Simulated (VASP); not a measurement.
Write the native input for VASP 6.6.1 that does the following.

* Task: single point
* Functional: BLYP
* Potentials or basis: VASP PAW PBE potentials, release 64 (Cr_pv)
* Cutoff: 520 eV
* k mesh: 17 × 17 × 9
* Occupations: fermi-dirac, width 0.1 eV
* Spin: no spin polarisation
* Dipole correction: no
* Further INCAR settings: ALGO = Normal; EDIFF = 1e-06; NBANDS = 19

The structure of Cr lies in POSCAR:

```
Cr
1.0
   -1.8097845240      1.8097470238      1.2369760116
    1.8097470238     -1.8097845240      1.2369760116
    2.9347571328      2.9347571328     -1.2370446934
Cr
2
Direct
    0.9999954276      0.0000045724      0.0000000000
    0.7500045724      0.2499954276      0.5000000000
```

These files were run (other wordings do the same):

INCAR

```
PREC     = Accurate       # precision mode
ENCUT    = 520            # plane-wave cutoff, eV
EDIFF    = 1E-6           # SCF threshold, eV
ISMEAR   = -1             # smearing method
SIGMA    = 0.1            # smearing width, eV
LREAL    = F              # projectors in reciprocal space
LASPH    = T              # aspherical terms in the spheres
NELM     = 60             # most SCF steps
ALGO     = Normal         # electronic algorithm
ISIF     = 2              # what is computed and relaxed
LWAVE    = F              # write WAVECAR
LCHARG   = F              # write CHGCAR
GGA      = B5             # functional
ALDAX    = 1.0          
AGGAX    = 1.0          
AGGAC    = 1.0          
ALDAC    = 0.0          
NBANDS   = 19             # bands
```

KPOINTS

```
regular mesh
0
Gamma
  17 17 9
```

Potentials or basis: VASP PAW PBE potentials, release 64 (Cr_pv).

Launch:

```bash
$ cat potpaw_PBE.64/Cr_pv/POTCAR > POTCAR
$ mpirun -np 1 vasp_std > vasp.out
```

It gave:

```yaml
Pressure: -14.5 GPa
Band_gap_on_the_k_mesh: zero (bands 12 and 13 overlap by 0.86 eV)
```

Caveat: the cell stands under tension; the PAW data sets were made with another functional, which shifts forces and pressure a little; the run has no spin polarisation.

It took 3.9 min on 1 thread of Intel Xeon 8481C, with other jobs on the host, peak memory 0.38 GiB.
